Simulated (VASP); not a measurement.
# Rh: single point with PBE

Rh:

```
CELL_PARAMETERS angstrom
0.00000 2.01981 2.01981
2.01981 0.00000 2.01981
2.01981 2.01981 0.00000
ATOMIC_POSITIONS crystal
Rh 0.00000 0.00000 0.00000
```

This cell differs from its parent crystal: atoms taken out.

```json
{
  "Program": "VASP 6.6.1",
  "Task": "single point",
  "Functional": "PBE",
  "Potentials or basis": "VASP PAW PBE potentials, release 64 (Rh_pv)",
  "Cutoff": "500 eV",
  "k mesh": "8 × 8 × 8",
  "Occupations": "gaussian, width 0.1 eV",
  "Spin": "no spin polarisation",
  "Dipole correction": "no",
  "Further INCAR settings": "ALGO = Normal; EDIFF = 1e-06; NBANDS = 14"
}
```

```json
{
 "Pressure": "-26.3 GPa",
 "Band gap on the k mesh": "zero (an odd number of electrons rules out a gap without spin polarisation)"
}
```

Levels at points of the mesh, in eV from the Fermi level:
```
           k point  band 3  band 4  band 5  band 6  band 7  band 8  band 9  band 10  band 11  band 12
(0.00, 0.00, 0.00)  -46.07   -6.70   -2.33   -2.33   -2.33   -0.76   -0.76    15.94    20.41    20.41
(0.50, 0.00, 0.00)  -46.12   -4.77   -2.37   -2.37    0.40    0.40    0.96     6.96    15.39    19.56
(0.50, 0.50, 0.00)  -46.21   -4.80   -4.51    0.38    0.70    0.70    3.09    10.16    12.26    12.26
```

Run time: 7.5 s on 1 thread of AMD EPYC 7R43 64-Core Processor (Zen 3), on a shared host, peak memory 0.1 GiB.

Caveat: the cell differs from its parent crystal (atoms taken out); the cell stands under tension.
